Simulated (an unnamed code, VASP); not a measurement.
# One calculation of CdTeH2, two programs

File INCAR:

```
PREC = Accurate
ENCUT = 400
EDIFF = 1E-6
ISMEAR = 0
SIGMA = 0.05
LREAL = F
LASPH = T
NELM = 120
ALGO = Normal
ISIF = 2
LWAVE = F
LCHARG = F
LDIPOL = T
IDIPOL = 3
DIPOL = 0.5 0.5 0.275
GGA = PE
IVDW = 12
NBANDS = 18
GGA_COMPAT = F
NELMDL = -8
```

File KPOINTS:

```
Automatic mesh
0
Gamma
  6 6 1
```

POSCAR

```
CdTeH2
1.0
    4.6795477151      0.0000000000      0.0000000000
   -2.3397738575      4.0526071995      0.0000000000
    0.0000000000      0.0000000000     18.5299487853
Cd Te H
1 1 2
Direct
    0.3333333333      0.6666666667      0.2444663414
    0.6666666667      0.3333333333      0.2158667596
   -0.0566918995      0.0566918995      0.3205593741
    0.0566918995     -0.0566918995      0.3205593741
```

Input for the unnamed code:

```yaml
crystal:
  lattice:
    - [4.6795477151, 0.0, 0.0]
    - [-2.3397738575, 4.0526071995, 0.0]
    - [0.0, 0.0, 18.5299487853]
  atoms:
    - { symbol: Cd, position: [0.3333333333, 0.6666666667, 0.2444663414] }
    - { symbol: Te, position: [0.6666666667, 0.3333333333, 0.2158667596] }
    - { symbol: H, position: [-0.0566918995, 0.0566918995, 0.3205593741] }
    - { symbol: H, position: [0.0566918995, -0.0566918995, 0.3205593741] }
basis:
  ecutwfc: 420
kpoints:
  mp_grid: { grid: [6, 6, 1] }
hamiltonian:
  xc: pbe
  pseudopotentials: { kind: paw, paw: { folder: soft_1 } }
  dispersion: d3bj
scf:
  occupations: { method: gaussian, width: 0.05 }
output:
  forces: true
  eigenvalues: true
efield:
  axis: 3
  dipole_correction: true
  ramp_width: 0.04
```

Alike in both runs: task single point; functional PBE; dispersion D3(BJ); k mesh 6 × 6 × 1; occupations gaussian, width 0.05 eV; no spin polarisation.

|  | VASP | unnamed code |
| --- | --- | --- |
| version | VASP 6.6.1 | unnamed code |
| potentials or method | VASP PAW PBE potentials, release 64 (Cd, Te, H), cutoff 400 eV | scalar-relativistic, plane waves, PAW |
| valence electrons in the cell | 20 | 38 |

VASP gave:

```
gap on the k mesh at the Fermi level (eV) : 1.52
least direct gap on the mesh (eV)         : 1.52
rms of the force components (eV/Å)        : 1.196
```

Problem. Which values does the unnamed code return?

Solution. gap on the k mesh at the Fermi level (eV): 1.53; least direct gap on the mesh (eV): 1.53; rms of the force components (eV/Å): 1.212.

Atom by atom the forces differ by 0.017 eV/Å (rms over components). VASP's potentials hold 20 valence electrons a cell and the unnamed code's 38, so a difference there can come from the potentials and not from the codes.

Neither program's run includes spin-orbit coupling.

Run times:

|  | unnamed code | VASP |
| --- | --- | --- |
| wall time | 11 s | not given |
| run on | 1 thread | 1 core |
| processor | Intel Xeon Platinum 8259CL (Skylake/Cascade Lake) | Intel Xeon Platinum 8488C (Sapphire Rapids) |
| launch command | `dft run input.yaml --threads 1 --pin off --max-ram 3072MiB --backend cpu --events-out ev --progress --plain --runs-dir out` | `mpirun -np 1 vasp_std > vasp.out` |

Each time is that of a single run on a host shared with other jobs, which can slow it. A time includes anything else that the run computed. The unnamed code was a development build.
